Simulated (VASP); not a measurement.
# Re (Fd-3m) in VASP: further runs

Runs on Re. Level: revPBE. Tasks: relaxation of cell and atoms, single point.

Program: VASP 6.6.1. These are calculated values, not measurements. Logs are shortened: lines on timing, memory, paths and dates and some standing lists are left out, and cuts for length are marked.

## 1. The cell of the first run

It takes space group Fd-3m (No. 227, cubic). Conventional cell: a = 5.416 Å, b = 5.416 Å, c = 5.416 Å, α = 90.00°, β = 90.00°, γ = 90.00°. Within 3.1 Å of Re (site symmetry -43m) lie 4 Re at 2.35 Å.

This isn't the form of Re at room conditions, which is hcp.

## 2. Relaxation of cell and atoms, revPBE

Contents of INCAR:

```
SYSTEM = Re
PREC = Accurate
ENCUT = 600
EDIFF = 1E-7
ISMEAR = -1
SIGMA = 0.1
LREAL = .False.
LASPH = .True.
NELM = 120
ALGO = Normal
ISIF = 3
LWAVE = .False.
LCHARG = .False.
GGA = RE
IBRION = 2
NSW = 80
EDIFFG = -0.01
GGA_COMPAT = .False.
NELMIN = 4
```

Contents of KPOINTS:

```
Automatic mesh
0
Gamma
  10 10 10
  0 0 0
```

Contents of POSCAR:

```
Re
1.0
    0.0000000000      2.7082441576      2.7082441576
    2.7082441576      0.0000000000      2.7082441576
    2.7082441576      2.7082441576      0.0000000000
Re
2
Direct
    0.1250000000      0.1250000000      0.1250000000
    0.8750000000      0.8750000000      0.8750000000
```

Potentials or basis: VASP PAW PBE potentials, release 64 (Re).

Command:

```console
$ cat potpaw_PBE.64/Re/POTCAR > POTCAR
$ mpirun -np 1 vasp_std > vasp.out
```

OUTCAR:

```text
SYSTEM = Re
   PREC = Accurate
   ENCUT = 600
   EDIFF = 1E-7
   ISMEAR = -1
   LREAL = .False.
   LASPH = .True.
   NELM = 120
   ISIF = 3
   GGA = RE
   IBRION = 2
   NSW = 80
   EDIFFG = -0.01
   NELMIN = 4

 ion  position               nearest neighbor table
   1  0.125  0.125  0.125-   2 2.35   2 2.35   2 2.35   2 2.35
   2  0.875  0.875  0.875-   1 2.35   1 2.35   1 2.35   1 2.35

  LATTYP: Found a face centered cubic cell.
 ALAT       =     5.4164883152

  Lattice vectors:

 A1 = (   0.0000000000,   2.7082441576,   2.7082441576)
 A2 = (   2.7082441576,   0.0000000000,   2.7082441576)
 A3 = (   2.7082441576,   2.7082441576,   0.0000000000)

Analysis of symmetry for initial positions (statically):
=====================================================================
 Subroutine PRICEL returns:
 Original cell was already a primitive cell.

 Routine SETGRP: Setting up the symmetry group for a
 face centered cubic supercell.

 Subroutine GETGRP returns: Found 48 space group operations
 (whereof 12 operations were pure point group operations)
 out of a pool of 48 trial point group operations.

The static configuration has the point symmetry D_3d.
 The point group associated with its full space group is O_h .

Analysis of symmetry for dynamics (positions and initial velocities):
=====================================================================
 Subroutine PRICEL returns:
 Original cell was already a primitive cell.

 Routine SETGRP: Setting up the symmetry group for a
 face centered cubic supercell.

 Subroutine GETGRP returns: Found 48 space group operations
 (whereof 12 operations were pure point group operations)
 out of a pool of 48 trial point group operations.

The dynamic configuration has the point symmetry D_3d.
 The point group associated with its full space group is O_h .

 Subroutine INISYM returns: Found 48 space group operations
 (whereof 12 operations are pure point group operations),
 and found     1 'primitive' translations

----------------------------------------------------------------------------------------

                                     Primitive cell

  volume of cell :      39.7277

  direct lattice vectors                    reciprocal lattice vectors
     0.000000000  2.708244158  2.708244158    -0.184621464  0.184621464  0.184621464
     2.708244158  0.000000000  2.708244158     0.184621464 -0.184621464  0.184621464
     2.708244158  2.708244158  0.000000000     0.184621464  0.184621464 -0.184621464

  length of vectors
     3.830035618  3.830035618  3.830035618     0.319773755  0.319773755  0.319773755

  position of ions in fractional coordinates (direct lattice)
[... 35 lines left out ...]
            Coordinates               Weight
  0.000000  0.000000  0.000000      1.000000
  0.100000  0.000000  0.000000      8.000000
  0.200000  0.000000  0.000000      8.000000
  0.300000  0.000000  0.000000      8.000000
  0.400000  0.000000  0.000000      8.000000
  0.500000  0.000000  0.000000      4.000000
[... 16 lines left out ...]
  0.300000  0.300000  0.000000      6.000000
  0.400000  0.300000  0.000000     24.000000
 [... further k-points ...]
   k-points           NKPTS =     47   k-points in BZ     NKDIM =     47   number of bands    NBANDS=     11
   number of dos      NEDOS =    301   number of ions     NIONS =      2
   total plane-waves  NPLWV =  32768
   dimension x,y,z NGX =    32 NGY =   32 NGZ =   32
   dimension x,y,z NGXF=    64 NGYF=   64 NGZF=   64
   ions per type =               2
   NGX,Y,Z   is equivalent  to a cutoff of  13.89, 13.89, 13.89 a.u.
   NGXF,Y,Z  is equivalent  to a cutoff of  27.78, 27.78, 27.78 a.u.
 SYSTEM =  Re
   PREC   = accura    normal or accurate (medium, high low for compatibility)
   ISTART =      0    job   : 0-new  1-cont  2-samecut
   ICHARG =      2    charge: 1-file 2-atom 10-const
   ISPIN  =      1    spin polarized calculation?
   LNONCOLLINEAR =      F non collinear calculations
   LSORBIT =      F    spin-orbit coupling
   LASPH  =      T    aspherical Exc in radial PAW
   ENCUT  =  600.0 eV  44.10 Ry    6.64 a.u.   7.65  7.65  7.65*2*pi/ulx,y,z
   NELM   =    120;   NELMIN=  4; NELMDL= -5     # of ELM steps
   EDIFF  = 0.1E-06   stopping-criterion for ELM
   LREAL  =      F    real-space projection
   EDIFFG = -.1E-01   stopping-criterion for IOM
   NSW    =     80    number of steps for IOM
   IBRION =      2    ionic relax: 0-MD 1-quasi-New 2-CG
   NFREE  =      1    steps in history (QN), initial steepest desc. (CG)
   ISIF   =      3    stress and relaxation
   ISYM   =      2    0-nonsym 1-usesym 2-fastsym
   POTIM  = 0.5000    time-step for ionic-motion
   TEBEG  =    0.0;   TEEND  =   0.0 temperature during run
   PSTRESS=    0.0 pullay stress
   NELECT =      14.0000    total number of electrons
   NUPDOWN=      -1.0000    fix difference up-down
   EMIN   =  10.00;   EMAX   =-10.00  energy-range for DOS
   EFERMI =   0.00;   METHOD = LEGACY
   ISMEAR =    -1;   SIGMA  =   0.10  broadening in eV -4-tet -1-fermi 0-gaus
   EFERMI_NEDOS =   21; number of points for ismear=-14 and -15
   IALGO  =     38    algorithm
   IMIX   =      4    mixing-type and parameters
     AMIX     =   0.40;   BMIX     =  1.00
     AMIX_MAG =   1.60;   BMIX_MAG =  1.00
  volume/ion in A,a.u.               =      19.86       134.05
  Fermi-wavevector in a.u.,A,eV,Ry     =   1.156342  2.185170 18.192720  1.337127
  Thomas-Fermi vector in A             =   2.292963
   LORBIT       =      0    0 simple, 1 ext, 2 COOP (PROOUT), +10 PAW based schemes
   GGA     = RE    functional components
   LHFCALC =     F    Hartree Fock is set to
   AEXX    =    0.0000 exact exchange contribution
   IVDW    =     0    specifies the selected vdW correction
   LEPSILON=     F    determine dielectric tensor
   LRPA    =     F    only Hartree local field effects (RPA)
 conjugate gradient relaxation of ions
 non-spin polarized calculation
  energy-cutoff  :      600.00
  volume of cell :       39.73
 maximum number of plane-waves:      1363
   NGX = 15   NGY = 15   NGZ = 15

--------------------------------------- Ionic step        1  -------------------------------------------

 number of electron      14.0000001 magnetization

 Free energy of the ion-electron system (eV)
  ---------------------------------------------------
  ext. energy  EPLUGINS =         0.00000000
  ---------------------------------------------------
  free energy    TOTEN  =       -20.44248618 eV

  energy without entropy =      -20.39946612  energy(sigma->0) =      -20.42097615

 E-fermi :   4.6300     XC(G=0): -11.5792

 val. band max:        4.5620054300   @ k =  -0.4000   0.3000   0.0000
 cond. band min:       4.6311033291   @ k =  -0.1000   0.1000   0.0000
 fundamental gap:      0.0690978991
 Fermi energy:         4.6300344509
[... 824 lines left out ...]
--------------------------------------- Ionic step        5  -------------------------------------------

 number of electron      14.0000001 magnetization

 Free energy of the ion-electron system (eV)
  ---------------------------------------------------
  ext. energy  EPLUGINS =         0.00000000
  ---------------------------------------------------
  free energy    TOTEN  =       -20.87936037 eV

  energy without entropy =      -20.83333118  energy(sigma->0) =      -20.85634578

 E-fermi :   3.4636     XC(G=0): -10.9375

 val. band max:        3.4346434005   @ k =  -0.4000   0.4000   0.0000
 cond. band min:       3.4806958743   @ k =  -0.4000   0.2000   0.0000
 fundamental gap:      0.0460524737
 Fermi energy:         3.4635925767
[... 365 lines left out ...]
  FREE ENERGIE OF THE ION-ELECTRON SYSTEM (eV)
  ---------------------------------------------------
  free  energy   TOTEN  =       -20.8793603668 eV

  energy  without entropy=      -20.8333311843  energy(sigma->0) =      -20.85634578

 reached required accuracy - stopping structural energy minimisation
```

OSZICAR:

```text
N       E                     dE             d eps       ncg     rms          rms(c)
DAV:   1     0.391619191549E+02    0.39162E+02   -0.68593E+03  1852   0.157E+03
DAV:   2    -0.134887165941E+02   -0.52651E+02   -0.45463E+02  1648   0.304E+02
DAV:   3    -0.204775190964E+02   -0.69888E+01   -0.56214E+01  1784   0.228E+02
[... 47 lines left out ...]
DAV:   2    -0.208793964524E+02    0.23712E-03   -0.45824E-04  1755   0.691E-01    0.984E-02
DAV:   3    -0.208793578323E+02    0.38620E-04   -0.15874E-04  1917   0.364E-01    0.314E-02
DAV:   4    -0.208793598927E+02   -0.20605E-05   -0.31441E-06  1669   0.178E-02    0.722E-03
DAV:   5    -0.208793602969E+02   -0.40411E-06   -0.30964E-07   980   0.264E-02    0.445E-03
DAV:   6    -0.208793604471E+02   -0.15029E-06   -0.14137E-06  1616   0.167E-02    0.158E-03
DAV:   7    -0.208793603668E+02    0.80324E-07   -0.36389E-08   691   0.376E-03
   5 F= -.20879360E+02 E0= -.20856346E+02  d E =-.436874E+00
```

It took 79 s on 1 thread of Intel Xeon (Emerald Rapids), shared host; peak memory 0.2 GiB.

Results:

| Item | Value |
| --- | --- |
| Free energy | -20.8794 eV |
| Relaxed volume | 22.57 Å³/atom |
| Relaxed cell | a = 3.997 Å, b = 3.997 Å, c = 3.997 Å, α = 60.00°, β = 60.00°, γ = 60.00° |
| Space group after relaxing (to 0.1 Å) | Fd-3m (No. 227) |
| Pressure after relaxing | 0.0 GPa |
| Band gap on the k mesh | zero (bands 7 and 8 overlap by 1.19 eV) |

Final structure:
```xyz
2
Lattice="0.0000 2.8262 2.8262 2.8262 0.0000 2.8262 2.8262 2.8262 0.0000" Properties=species:S:1:pos:R:3 pbc="T T T"
Re    0.7066    0.7066    0.7066
Re    4.9459    4.9459    4.9459
```

Caveat: the PAW data sets were made with another functional, which shifts forces and pressure a little; spin-orbit coupling is left out, which moves the levels of the heavy elements.

## 3. Single point, revPBE

This run uses another cell than the first one, of 22.79 Å³/atom.

Contents of INCAR:

```
PREC     = Accurate       # precision mode
ENCUT    = 600            # plane-wave cutoff, eV
EDIFF    = 1E-6           # SCF threshold, eV
ISMEAR   = -1             # smearing method
SIGMA    = 0.1            # smearing width, eV
LREAL    = F              # projectors in reciprocal space
LASPH    = T              # aspherical terms in the spheres
NELM     = 120            # most SCF steps
ALGO     = Normal         # electronic algorithm
ISIF     = 2              # what is computed and relaxed
LWAVE    = F              # write WAVECAR
LCHARG   = F              # write CHGCAR
GGA      = RE             # functional
NBANDS   = 14             # bands
GGA_COMPAT= F
```

Contents of KPOINTS:

```
Automatic mesh
0
Gamma
  10 10 10
```

Contents of POSCAR:

```
Re
1.0
    0.0000000000      2.8351881530      2.8351881530
    2.8351881530      0.0000000000      2.8351881530
    2.8351881530      2.8351881530      0.0000000000
Re
2
Direct
    0.1250000000      0.1250000000      0.1250000000
    0.8750000000      0.8750000000      0.8750000000
```

Potentials or basis: VASP PAW PBE potentials, release 64 (Re).

Command:

```console
$ cat potpaw_PBE.64/Re/POTCAR > POTCAR
$ mpirun -np 1 vasp_std > vasp.out
```

It took 22 s on 1 thread of Intel Xeon 8481C, shared host; peak memory 0.19 GiB.

Results (log left out):

```yaml
Free_energy: -20.8789 eV
Pressure: -1.5 GPa
Band_gap_on_the_k_mesh: zero (bands 7 and 8 overlap by 1.17 eV)
```

Levels at points of the mesh, in eV from the Fermi level:
```
           k point  band 3  band 4  band 5  band 6  band 7  band 8  band 9  band 10  band 11  band 12
(0.00, 0.00, 0.00)   -2.91   -2.20   -2.20   -2.20    0.66    0.66    0.66     4.04     4.04    11.21
(0.50, 0.00, 0.00)   -2.61   -2.61   -2.40   -2.40   -0.87    1.69    1.69     3.23     3.23     4.02
(0.50, 0.50, 0.00)   -2.34   -2.34   -1.92   -1.92    0.04    0.04    3.61     3.61     4.57     4.57
```

Caveat: the PAW data sets were made with another functional, which shifts forces and pressure a little; spin-orbit coupling is left out, which moves the levels of the heavy elements.

The gap in the log of VASP goes by the Fermi energy; the results here count the filled bands.